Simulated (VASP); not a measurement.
YN, 2 atoms in the cell. The structure is cubic, space group F-43m (No. 216). The conventional cell has a = 5.241 Å, b = 5.241 Å, c = 5.241 Å, α = 90.00°, β = 90.00°, γ = 90.00°. Y (site symmetry -43m) has 4 N at 2.27 Å within 3.0 Å. Within 3.0 Å of N (site symmetry -43m) lie 4 Y at 2.27 Å. 

```yaml
Program: VASP 6.6.1
Task: single point
Functional: RPBE
Dispersion: D4
Potentials_or_basis: VASP PAW PBE potentials, release 64 (Y_sv, N)
Cutoff: 600 eV
k_mesh: 9 × 9 × 9
Occupations: fermi-dirac, width 0.05 eV
Spin: no spin polarisation
Dipole_correction: no
Further_INCAR_settings: ALGO = Normal; EDIFF = 1e-06; NBANDS = 15
```

Potentials or basis: VASP PAW PBE potentials, release 64 (Y_sv, N).

Launch:

```bash
$ cat potpaw_PBE.64/Y_sv/POTCAR potpaw_PBE.64/N/POTCAR > POTCAR
$ mpirun -np 1 vasp_std > vasp.out
```

Hardware: 1 thread of AMD EPYC 7R43 64-Core Processor (Zen 3), with other jobs on the host.

**Question.** How long does it take, and how much memory?

**Answer.** Wall time 23 s on 1 thread of AMD EPYC 7R43 64-Core Processor (Zen 3) (shared host), peak memory 0.17 GiB. Counts: scf iterations 13, k points 35.
